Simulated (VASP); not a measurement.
Write the native input for VASP 6.6.1 that does the following.

| Property | Result |
| --- | --- |
| Task | single point |
| Functional | PBE |
| Potentials or basis | VASP PAW PBE potentials, release 64 (Mg) |
| Cutoff | 520 eV |
| k mesh | 10 × 10 × 10 |
| Occupations | fermi-dirac, width 0.05 eV |
| Spin | no spin polarisation |
| Dipole correction | no |
| Further INCAR settings | ALGO = Normal; EDIFF = 1e-07; NBANDS = 10 |

The structure of Mg lies in POSCAR:

```
Mg
1.0
    1.5711687794      0.9071147178      7.5958121736
   -1.5711687794      0.9071147178      7.5958121736
    0.0000000000     -1.8142294354      7.5958121736
Mg
3
Direct
    0.7780644100      0.7780644100      0.7780644100
    0.2219355900      0.2219355900      0.2219355900
    0.0000000000      0.0000000000      0.0000000000
```

These files were run (other wordings do the same):

INCAR

```
PREC = Accurate ; ENCUT = 520
EDIFF = 1E-7 ; ISMEAR = -1
SIGMA = 0.05 ; LREAL = False
LASPH = True ; NELM = 60
ALGO = Normal ; ISIF = 2
LWAVE = False ; LCHARG = False
GGA = PE ; NBANDS = 10
```

KPOINTS

```
Automatic mesh
0
Gamma
  10 10 10
```

Potentials or basis: VASP PAW PBE potentials, release 64 (Mg).

The run is started by

```bash
$ cat potpaw_PBE.64/Mg/POTCAR > POTCAR
$ mpirun -np 1 vasp_std > vasp.out
```

It gave:

```json
{
  "Pressure": "2.4 GPa",
  "Largest force": "0.021 eV/Å",
  "Band gap on the k mesh": "zero (bands 3 and 4 overlap by 1.72 eV)"
}
```

Wall time 4 min on 1 thread of Intel Xeon 8259CL, with other jobs on the host, peak memory 0.49 GiB.
